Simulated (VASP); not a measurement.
# Pt (R-3m) in VASP: a series of runs, part 2 of 2

VASP 6.6.1. The steps go on from the part before.

**3. Single point, LDA (14.32 Å³/atom)**

The input, INCAR:

```
SYSTEM = Pt
ALGO = Fast
EDIFF = 1E-7
ENCUT = 520
GGA = CA
ISIF = 2
ISMEAR = 0
LASPH = .TRUE.
LCHARG = .FALSE.
LREAL = .FALSE.
LWAVE = .FALSE.
NBANDS = 11
NELM = 100
PREC = Accurate
SIGMA = 0.15
```

The input, KPOINTS:

```
k-points
0
G
  22 22 22
  0 0 0
```

The input, POSCAR:

```
Pt
1.0
   -1.9365109007      1.5553194237      1.5553194237
    1.5553194237     -1.9365109007      1.5553194237
    1.5553194237      1.5553194237     -1.9365109007
Pt
1
Direct
    0.0000000000      0.0000000000      0.0000000000
```

Potentials or basis: VASP PAW LDA potentials, release 64 (Pt).

Started as:

```console
> cat potpaw_LDA.64/Pt/POTCAR > POTCAR
> mpirun -np 1 vasp_std > vasp.out
```

OUTCAR:

```text
SYSTEM = Pt
   EDIFF = 1E-7
   ENCUT = 520
   GGA = CA
   ISIF = 2
   ISMEAR = 0
   LASPH = .TRUE.
   LREAL = .FALSE.
   NELM = 100
   PREC = Accurate

 ion  position               nearest neighbor table
   1  0.000  0.000  0.000-

  LATTYP: Found a trigonal (rhomboedric) cell.
 ALAT       =     2.9305479843
 COS(alpha) =    -0.4197392560

  Lattice vectors:

 A1 = (  -1.9365109007,   1.5553194237,   1.5553194237)
[... 517 lines left out ...]
     10      35.2381      0.00000
     11      36.0279      0.00000

 [... further k-points ...]

------------------------ aborting loop because EDIFF is reached ----------------------------------------

  FORCE on cell =-STRESS in cart. coord.  units (eV):
  Direction    XX          YY          ZZ          XY          YZ          ZX
  --------------------------------------------------------------------------------------
  -------------------------------------------------------------------------------------
  Total       10.1315933     10.1315933     10.1315933      9.8435361      9.8435361      9.8435361
  in kB     1133.8788138   1133.8788138   1133.8788138   1101.6408518   1101.6408518   1101.6408518
  external PRESSURE =    1133.8788138 kB  Pullay stress =       0.0000000 kB

 VOLUME and BASIS-vectors are now :
 -----------------------------------------------------------------------------
  energy-cutoff  :      520.00
  volume of cell :       14.32
      direct lattice vectors                 reciprocal lattice vectors
    -1.936510901  1.555319424  1.555319424     0.092976806  0.379359565  0.379359565
     1.555319424 -1.936510901  1.555319424     0.379359565  0.092976806  0.379359565
     1.555319424  1.555319424 -1.936510901     0.379359565  0.379359565  0.092976806

 POSITION                                       TOTAL-FORCE (eV/Angst)
 -----------------------------------------------------------------------------------
      0.00000      0.00000      0.00000        -0.000000      0.000000     -0.000000
 -----------------------------------------------------------------------------------
    total drift:                                0.000000      0.000000     -0.000000

  FREE ENERGIE OF THE ION-ELECTRON SYSTEM (eV)
  ---------------------------------------------------
  free  energy   TOTEN  =        -4.1632152227 eV

  energy  without entropy=       -4.1553481671  energy(sigma->0) =       -4.15928169
```

stdout:

```text
POSCAR found type information on POSCAR Pt
 POSCAR found :  1 types and       1 ions
 scaLAPACK will be used
 LDA part: xc-table for (Slater(with rela. corr.)+CA(PZ))
 , standard interpolation
 POSCAR, INCAR and KPOINTS ok, starting setup
 FFT: planning ... GRIDC
 FFT: planning ... GRID_SOFT
 FFT: planning ... GRID
 WAVECAR not read
 entering main loop
```

It took 2.4 min on 1 thread of Intel Xeon Platinum 8375C at 2.90GHz (Ice Lake), shared host; peak memory 0.28 GiB.

Results:

```
Free energy            : -4.1632 eV
Pressure               : 113.4 GPa
Band gap on the k mesh : zero (bands 5 and 6 overlap by 6.02 eV)
```

Stress tensor (GPa, compression positive):
```
113.39 110.16 110.16
110.16 113.39 110.16
110.16 110.16 113.39
```

Levels at points of the mesh, in eV from the Fermi level:
```csv
k point,band 1,band 2,band 3,band 4,band 5,band 6,band 7,band 8,band 9,band 10
"(0.00, 0.00, 0.00)",-11.95,-10.21,-5.18,-5.18,0.91,0.91,11.96,15.48,15.48,25.53
"(0.50, 0.00, 0.00)",-9.60,-8.22,-2.96,-2.46,0.17,2.46,11.75,13.92,16.49,21.30
"(0.50, 0.50, 0.00)",-11.60,-8.10,-2.52,-1.89,1.00,1.38,2.04,9.21,20.30,22.82
"(0.50, 0.50, 0.50)",-9.69,-9.69,-1.61,-1.61,2.23,7.97,7.97,10.28,18.47,18.47
```

Caveat: the cell stands under pressure; spin-orbit coupling is left out, which moves the levels of the heavy elements.

**4. Single point, LDA (14.32 Å³/atom)**

The input, INCAR:

```
  PREC = Accurate
  ENCUT = 520
  EDIFF = 1E-6
  ISMEAR = 0
  SIGMA = 0.15
  LREAL = False
  LASPH = True
  NELM = 60
  ALGO = Fast
  ISIF = 2
  LWAVE = False
  LCHARG = False
  NBANDS = 11
```

The input, KPOINTS:

```
regular mesh
0
Gamma
  22 22 22
```

The input, POSCAR:

```
Pt
1.0
   -1.1225907960      1.5576896560      1.5576896560
    1.5576896560     -1.1225907960      1.5576896560
    1.5576896560      1.5576896560     -1.1225907960
Pt
1
Direct
    0.0000000000      0.0000000000      0.0000000000
```

Started as:

```console
> cat potpaw_LDA.64/Pt/POTCAR > POTCAR
> mpirun -np 1 vasp_std > vasp.out
```

Wall time 1.8 min (1 thread of Intel Xeon Platinum 8375C at 2.90GHz (Ice Lake), shared host); peak memory 0.25 GiB.

The run converged. Its results:

```
Free energy            : -6.6690 eV
Pressure               : 49.2 GPa
Band gap on the k mesh : zero (bands 5 and 6 overlap by 3.64 eV)
```

Stress tensor (GPa, compression positive):
```
49.25 -6.89 -6.89
-6.89 49.25 -6.89
-6.89 -6.89 49.25
```

Levels at points of the mesh, in eV from the Fermi level:
```csv
k point,band 1,band 2,band 3,band 4,band 5,band 6,band 7,band 8,band 9,band 10
"(0.00, 0.00, 0.00)",-10.55,-6.79,-6.79,-0.49,0.23,0.23,15.49,15.49,20.86,22.83
"(0.50, 0.00, 0.00)",-7.69,-6.63,-1.48,-1.27,-1.19,0.39,6.37,15.80,19.36,22.82
"(0.50, 0.50, 0.00)",-7.74,-6.23,-1.82,-1.09,2.44,2.64,7.92,10.86,18.95,19.85
"(0.50, 0.50, 0.50)",-7.17,-7.17,-4.03,2.64,2.64,8.31,9.46,9.46,17.83,19.10
```

Caveat: the cell stands under pressure; spin-orbit coupling is left out, which moves the levels of the heavy elements.

**5. Single point, LDA (14.32 Å³/atom)**

The input, INCAR:

```
PREC = Accurate
ENCUT = 520
EDIFF = 1E-7
ISMEAR = 0
SIGMA = 0.15
LREAL = False
LASPH = True
NELM = 80
ALGO = Fast
ISIF = 2
LWAVE = False
LCHARG = True
LELF = True
LVHAR = True
NBANDS = 11
```

KPOINTS is that of step 4.

The input, POSCAR:

```
Pt
1.0
   -2.1441131620      1.5864012564      1.5864012564
    1.5864012564     -2.1441131620      1.5864012564
    1.5864012564      1.5864012564     -2.1441131620
Pt
1
Direct
    0.0000000000      0.0000000000      0.0000000000
```

Started as:

```console
> cat potpaw_LDA.64/Pt/POTCAR > POTCAR
> mpirun -np 1 vasp_std > vasp.out
```

Run time: 2.4 min. Hardware: 1 thread of Intel Xeon Platinum 8375C at 2.90GHz (Ice Lake), shared host; peak memory 0.27 GiB.

It converged, with:

```yaml
Free_energy: 1.4777 eV
Pressure: 229.2 GPa
Band_gap_on_the_k_mesh: zero (bands 5 and 6 overlap by 8.83 eV)
```

Stress tensor (GPa, compression positive):
```
229.21 212.52 212.52
212.52 229.21 212.52
212.52 212.52 229.21
```

Levels at points of the mesh, in eV from the Fermi level:
| k point | band 2 | band 3 | band 4 | band 5 | band 6 | band 7 | band 8 | band 9 |
| --- | --- | --- | --- | --- | --- | --- | --- | --- |
| (0.00, 0.00, 0.00) | -10.88 | -6.85 | -6.85 | 3.80 | 3.80 | 10.08 | 13.57 | 13.57 |
| (0.50, 0.00, 0.00) | -12.45 | -2.46 | -1.97 | -0.06 | 4.82 | 12.28 | 16.98 | 17.09 |
| (0.50, 0.50, 0.00) | -8.99 | -4.28 | -3.16 | -0.80 | 3.83 | 3.96 | 7.26 | 16.92 |
| (0.50, 0.50, 0.50) | -13.11 | -1.66 | -1.66 | 2.10 | 9.38 | 9.38 | 12.55 | 17.22 |

Caveat: atoms lie so close that the PAW spheres overlap strongly, which falsifies energies and pressures; the cell stands under pressure; spin-orbit coupling is left out, which moves the levels of the heavy elements.

**6. The runs side by side**

```csv
cell,further INCAR settings,gap on the mesh (eV),pressure (GPa)
"a = 2.434 Å, angles 86.0°, 1 atom",ALGO = Fast; EDIFF = 1e-06; NBANDS = 11,none,60.8
"a = 2.931 Å, angles 114.8°, 1 atom",ALGO = Fast; EDIFF = 1e-07; NBANDS = 11,none,113.4
"a = 2.472 Å, angles 100.1°, 1 atom",ALGO = Fast; EDIFF = 1e-06; NBANDS = 11,none,49.2
"a = 3.103 Å, angles 116.4°, 1 atom",ALGO = Fast; EDIFF = 1e-07; NBANDS = 11,none,229.2
```

Alike in all rows: task single point; level LDA; potentials or basis VASP PAW LDA potentials, release 64 (Pt); no spin polarisation; k mesh 22 × 22 × 22; cutoff (eV) 520; smearing gaussian 0.15 eV.

Caveats: the cell stands under pressure; spin-orbit coupling is left out, which moves the levels of the heavy elements; atoms lie so close that the PAW spheres overlap strongly, which falsifies energies and pressures (at least some runs).

Total energies depend on the potentials used, so only differences within one code and one set of settings carry meaning.
